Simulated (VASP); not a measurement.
**Ge: single point with LDA**

Ge, a slab with vacuum:

```xyz
2
Lattice="3.8950 0.0000 0.0000 -1.9475 3.3732 0.0000 0.0000 0.0000 28.0000" Properties=species:S:1:pos:R:3 pbc="T T T"
Ge    0.0000    2.2488   14.5000
Ge    1.9475    1.1244   13.5000
```

```
Program                : VASP 6.6.1
Task                   : single point
Functional             : LDA
Potentials or basis    : VASP PAW LDA potentials, release 64 (Ge_d)
Cutoff                 : 410 eV
k mesh                 : 12 × 12 × 1
Occupations            : gaussian, width 0.1 eV
Spin                   : no spin polarisation
Dipole correction      : yes
Further INCAR settings : ALGO = Normal; EDIFF = 1e-06; NBANDS = 21; NELMDL = -8
```

```
Largest force          : 1.292 eV/Å
Band gap on the k mesh : zero (bands 14 and 15 overlap by 0.78 eV)
```

Forces on the atoms (eV/Å):
```
Ge   0.000  0.000 -1.292
Ge   0.000  0.000  1.292
```

Levels at points of the mesh, in eV from the Fermi level:
| k point | band 12 | band 13 | band 14 | band 15 | band 16 | band 17 |
| --- | --- | --- | --- | --- | --- | --- |
| (0.00, 0.00, 0.00) | -4.37 | 0.34 | 0.34 | 1.26 | 1.81 | 4.19 |
| (0.50, 0.00, 0.00) | -7.20 | -1.68 | -1.37 | 0.10 | 2.23 | 4.64 |

Wall time 3.4 min on 1 thread of Intel Xeon 8481C, on a shared host, peak memory 0.33 GiB.
